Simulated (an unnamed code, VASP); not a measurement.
## B3Se2: VASP beside the unnamed code

```
CELL_PARAMETERS angstrom
1.65425 0.95508 7.66830
-1.65425 0.95508 7.66830
0.00000 -1.91017 7.66830
ATOMIC_POSITIONS crystal
B 0.00000 0.00000 0.00000
B 0.20950 0.20950 0.20950
B 0.79050 0.79050 0.79050
Se 0.40000 0.40000 0.40000
Se 0.60000 0.60000 0.60000
```

Alike in both runs: task relaxation of cell and atoms; functional PBE; k mesh 6 × 6 × 6; occupations gaussian, width 0.1 eV; no spin polarisation.

|  | VASP | unnamed code |
| --- | --- | --- |
| version | VASP 6.6.1 | unnamed code |
| potentials or method | VASP PAW PBE potentials, release 64 (B, Se) | scalar-relativistic, plane waves, PAW |
| plane-wave cutoff (eV) | 600 | 420 |
| valence electrons in the cell | 21 | 41 |

The unnamed code gave:

```
gap on the k mesh at the Fermi level, each at its own relaxed structure (eV)  : none
relaxed volume (Å³/atom)                                                      : 12.95
relaxed length of the cell vector where the two differ most in proportion (Å) : 7.961
```

Problem. Which values does VASP return?

Solution. gap on the k mesh at the Fermi level, each at its own relaxed structure (eV): none; relaxed volume (Å³/atom): 12.88; relaxed length of the cell vector where the two differ most in proportion (Å): 7.915.

A gap of «none» marks a metal or a gap that the smearing closes. VASP's potentials hold 21 valence electrons a cell and the unnamed code's 41, so a difference there can come from the potentials and not from the codes.

The k mesh is coarse, so the values compare programs but aren't converged.

Cost of the runs:

- unnamed code: 47 s of wall time on 1 thread of an Intel Xeon Platinum 8488C (Sapphire Rapids), started by `dft run input.yaml --threads 1 --pin off --max-ram 2560MiB --backend cpu --events-out ev --progress --plain --runs-dir out`.

Each run was timed once on a shared host, so it is rough. The unnamed code's time covers its whole relaxation, of 15 steps. The unnamed code was a development build. These times show the scale of the cost.
